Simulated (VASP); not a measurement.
# WSeS in VASP: single point with PBEsol+D3(BJ)

Aim: the single point of WSeS with PBEsol+D3(BJ).

Program: VASP 6.6.1. These are calculated values, not measurements. Logs are shortened: lines on timing, memory, paths and dates and some standing lists are left out, and cuts for length are marked.

## Step 1: The cell of the first run

The cell holds a slab with vacuum, 3 atoms: a = 3.228 Å, b = 3.228 Å, c = 24.520 Å, α = 90.00°, β = 90.00°, γ = 120.00°.

## Step 2: Single point, PBEsol+D3(BJ)

The input, INCAR:

```
SYSTEM = WSeS
PREC = Accurate
ENCUT = 400
EDIFF = 1E-6
ISMEAR = 0
SIGMA = 0.04
LREAL = .False.
LASPH = .True.
NELM = 120
ALGO = Normal
ISIF = 2
LWAVE = .False.
LCHARG = .False.
LDIPOL = .True.
IDIPOL = 3
DIPOL = 0.5 0.5 0.620
GGA = PS
IVDW = 12
NBANDS = 20
GGA_COMPAT = .False.
NELMDL = -8
```

The input, KPOINTS:

```
Automatic mesh
0
Gamma
  12 12 1
  0 0 0
```

The input, POSCAR:

```
WSeS
1.0
    3.2276466876      0.0000000000      0.0000000000
   -1.6138233438      2.7952240259      0.0000000000
    0.0000000000      0.0000000000     24.5200000000
Se W S
1 1 1
Direct
    0.0000000000      0.0000000000      0.5536667071
    0.3333333333      0.6666666667      0.6224942924
    0.0000000000      0.0000000000      0.6846861962
```

Potentials or basis: VASP PAW PBE potentials, release 64 (Se, W_sv, S).

The run is started by

```sh
$ cat potpaw_PBE.64/Se/POTCAR potpaw_PBE.64/W_sv/POTCAR potpaw_PBE.64/S/POTCAR > POTCAR
$ mpirun -np 1 vasp_std > vasp.out
```

OUTCAR:

```text
SYSTEM = WSeS
   PREC = Accurate
   ENCUT = 400
   EDIFF = 1E-6
   ISMEAR = 0
   LREAL = .False.
   LASPH = .True.
   NELM = 120
   ISIF = 2
   GGA = PS
   IVDW = 12
   NELMDL = -8
 IVDW          = 12

 ion  position               nearest neighbor table
   1  0.000  0.000  0.554-   2 2.51   2 2.51   2 2.51
   2  0.333  0.667  0.622-   3 2.41   3 2.41   3 2.41   1 2.51   1 2.51   1 2.51
   3  0.000  0.000  0.685-   2 2.41   2 2.41   2 2.41

  LATTYP: Found a hexagonal cell.
 ALAT       =     3.2276466876
 C/A-ratio  =     7.5968661918

  Lattice vectors:

 A1 = (   3.2276466876,   0.0000000000,   0.0000000000)
 A2 = (  -1.6138233438,   2.7952240259,   0.0000000000)
 A3 = (   0.0000000000,   0.0000000000,  24.5200000000)

Analysis of symmetry for initial positions (statically):
=====================================================================
 Subroutine PRICEL returns:
 Original cell was already a primitive cell.

 Routine SETGRP: Setting up the symmetry group for a
 hexagonal supercell.

 Subroutine GETGRP returns: Found  6 space group operations
 (whereof  6 operations were pure point group operations)
 out of a pool of 24 trial point group operations.

The static configuration has the point symmetry C_3v.

Analysis of symmetry for dynamics (positions and initial velocities):
=====================================================================
 Subroutine PRICEL returns:
 Original cell was already a primitive cell.

 Routine SETGRP: Setting up the symmetry group for a
 hexagonal supercell.

 Subroutine GETGRP returns: Found  6 space group operations
 (whereof  6 operations were pure point group operations)
 out of a pool of 24 trial point group operations.

The dynamic configuration has the point symmetry C_3v.

 Subroutine INISYM returns: Found  6 space group operations
 (whereof  6 operations are pure point group operations),
 and found     1 'primitive' translations

----------------------------------------------------------------------------------------

                                     Primitive cell

  volume of cell :     221.2193

  direct lattice vectors                    reciprocal lattice vectors
     3.227646688  0.000000000  0.000000000     0.309823254  0.178876539  0.000000000
    -1.613823344  2.795224026  0.000000000     0.000000000  0.357753078  0.000000000
     0.000000000  0.000000000 24.520000000     0.000000000  0.000000000  0.040783034

  length of vectors
     3.227646688  3.227646688 24.520000000     0.357753078  0.357753078  0.040783034

[... 82 lines left out ...]
   ISIF   =      2    stress and relaxation
   ISYM   =      2    0-nonsym 1-usesym 2-fastsym
   POTIM  = 0.5000    time-step for ionic-motion
   TEBEG  =    0.0;   TEEND  =   0.0 temperature during run
   PSTRESS=    0.0 pullay stress
   NELECT =      26.0000    total number of electrons
   NUPDOWN=      -1.0000    fix difference up-down
   EMIN   =  10.00;   EMAX   =-10.00  energy-range for DOS
   EFERMI =   0.00;   METHOD = LEGACY
   ISMEAR =     0;   SIGMA  =   0.04  broadening in eV -4-tet -1-fermi 0-gaus
   EFERMI_NEDOS =   21; number of points for ismear=-14 and -15
   IALGO  =     38    algorithm
   IMIX   =      4    mixing-type and parameters
     AMIX     =   0.40;   BMIX     =  1.00
     AMIX_MAG =   1.60;   BMIX_MAG =  1.00
  volume/ion in A,a.u.               =      73.74       497.62
  Fermi-wavevector in a.u.,A,eV,Ry     =   0.801909  1.515388  8.749329  0.643058
  Thomas-Fermi vector in A             =   1.909485
   LORBIT       =      0    0 simple, 1 ext, 2 COOP (PROOUT), +10 PAW based schemes
   GGA     = PS    functional components
   LHFCALC =     F    Hartree Fock is set to
   AEXX    =    0.0000 exact exchange contribution
   IVDW    =    12    specifies the selected vdW correction
   LEPSILON=     F    determine dielectric tensor
   LRPA    =     F    only Hartree local field effects (RPA)
 non-spin polarized calculation
 Gauss-broadening in eV      SIGMA  =   0.04
  energy-cutoff  :      400.00
  volume of cell :      221.22
 maximum number of plane-waves:      4042
 NGX is ok and might be reduce to    24
   NGX = 11   NGY = 11   NGZ = 79

 dipolmoment           0.000000      0.000000     -0.000019 electrons x Angstroem

 number of electron      26.0000007 magnetization

 dipolmoment           0.000000      0.000000      0.033082 electrons x Angstroem

 Free energy of the ion-electron system (eV)
  ---------------------------------------------------
  ext. energy  EPLUGINS =         0.00000000
  ---------------------------------------------------
  free energy    TOTEN  =       -24.20805257 eV

  energy without entropy =      -24.20805257  energy(sigma->0) =      -24.20805257

 E-fermi :  -2.1595     XC(G=0):  -3.2284

 val. band max:       -2.4670681104   @ k =   0.3333   0.3333   0.0000
 cond. band min:      -0.7395650914   @ k =   0.3333   0.3333   0.0000
 fundamental gap:      1.7275030190
 Fermi energy:        -2.1595147006

 k-point     1 :       0.0000    0.0000    0.0000
  band No.  band energies     occupation
      1     -76.3748      2.00000
      2     -40.6352      2.00000
      3     -40.4845      2.00000
      4     -40.4845      2.00000
      5     -17.3459      2.00000
      6     -15.7414      2.00000
[... 426 lines left out ...]
     19       4.3735      0.00000
     20       6.7098      0.00000

------------------------ aborting loop because EDIFF is reached ----------------------------------------

 vacuum level on the upper side and lower side of the slab       (xc-potential included)         0.308        -0.341

 Edisp (eV)   -0.79591

 E8    (eV) :    -0.5464

  FORCE on cell =-STRESS in cart. coord.  units (eV):
  Direction    XX          YY          ZZ          XY          YZ          ZX
  --------------------------------------------------------------------------------------
  -------------------------------------------------------------------------------------
  Total      -1.19472    -1.19472     0.29576    -0.00000    -0.00000     0.00000
  in kB      -8.65274    -8.65274     2.14202    -0.00000    -0.00000     0.00000
  external pressure =       -5.05 kB  Pullay stress =        0.00 kB

 VOLUME and BASIS-vectors are now :
 -----------------------------------------------------------------------------
  energy-cutoff  :      400.00
  volume of cell :      221.22
      direct lattice vectors                 reciprocal lattice vectors
     3.227646688  0.000000000  0.000000000     0.309823254  0.178876539  0.000000000
    -1.613823344  2.795224026  0.000000000     0.000000000  0.357753078  0.000000000
     0.000000000  0.000000000 24.520000000     0.000000000  0.000000000  0.040783034

 POSITION                                       TOTAL-FORCE (eV/Angst)
 -----------------------------------------------------------------------------------
      0.00000      0.00000     13.57591        -0.000000      0.000000     -0.188688
     -0.00000      1.86348     15.26356         0.000000     -0.000000      0.184929
      0.00000      0.00000     16.78851        -0.000000      0.000000      0.003759
 -----------------------------------------------------------------------------------
    total drift:                                0.000000     -0.000000     -0.000281

  FREE ENERGIE OF THE ION-ELECTRON SYSTEM (eV)
  ---------------------------------------------------
  free  energy   TOTEN  =       -25.0039675719 eV

  energy  without entropy=      -25.0039675719  energy(sigma->0) =      -25.00396757

 vacuum level on the upper side and lower side of the slab         3.301         2.622
```

stdout:

```text
POSCAR found type information on POSCAR SeW S
 POSCAR found :  3 types and       3 ions
 scaLAPACK will be used
 -----------------------------------------------------------------------------
|                                                                             |
|                                                                             |
|     You enforced a specific xc type in the INCAR file but a different       |
|     I HOPE YOU KNOW WHAT YOU ARE DOING!                                     |
|                                                                             |
 -----------------------------------------------------------------------------

 LDA part: xc-table for (Slater+PW92), standard interpolation
 POSCAR, INCAR and KPOINTS ok, starting setup
 FFT: planning ... GRIDC
 FFT: planning ... GRID_SOFT
 FFT: planning ... GRID
 WAVECAR not read
 entering main loop
```

Run time: 2.5 min. Hardware: 1 thread of Intel Xeon Platinum 8259CL at 2.50GHz (Skylake/Cascade Lake), shared host; peak memory 0.31 GiB.

What came out:

```yaml
Free_energy: -25.0040 eV
Largest_force: 0.189 eV/Å
Band_gap_on_the_k_mesh: 1.73 eV
Dispersion_energy_per_atom: -0.265 eV
```

Forces in eV/Å, atoms in the order of the input:
```
Se   0.000  0.000 -0.189
W    0.000  0.000  0.185
S    0.000  0.000  0.004
```

Caveat: the PAW data sets were made with another functional, which shifts forces and pressure a little; spin-orbit coupling is left out, which moves the levels of the heavy elements.
